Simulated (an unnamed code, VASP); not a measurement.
## Two plane-wave programs on BN

```
CELL_PARAMETERS angstrom
2.50804 0.00000 0.00000
-1.24671 2.17623 0.00000
-0.63067 -1.08812 3.02254
ATOMIC_POSITIONS crystal
B 0.97964 0.98350 0.00181
N 0.66851 0.33238 0.98500
```

Alike in both runs: task single point; functional HSE06; k mesh 6 × 6 × 4; no spin polarisation.

```csv
,VASP,unnamed code
version,VASP 6.6.1,unnamed code
potentials or method,"VASP PAW PBE potentials, release 64 (B, N), cutoff 520 eV","plane waves, PAW"
occupations,"gaussian, width 0.01 eV",fixed
valence electrons in the cell,8,8
```

The unnamed code gave:

| Property | Result |
| --- | --- |
| gap on the k mesh at the Fermi level (eV) | 4.17 |

What did VASP give for the same quantities?

gap on the k mesh at the Fermi level (eV): 4.16.

The k mesh is coarse, so the values compare programs but aren't converged.
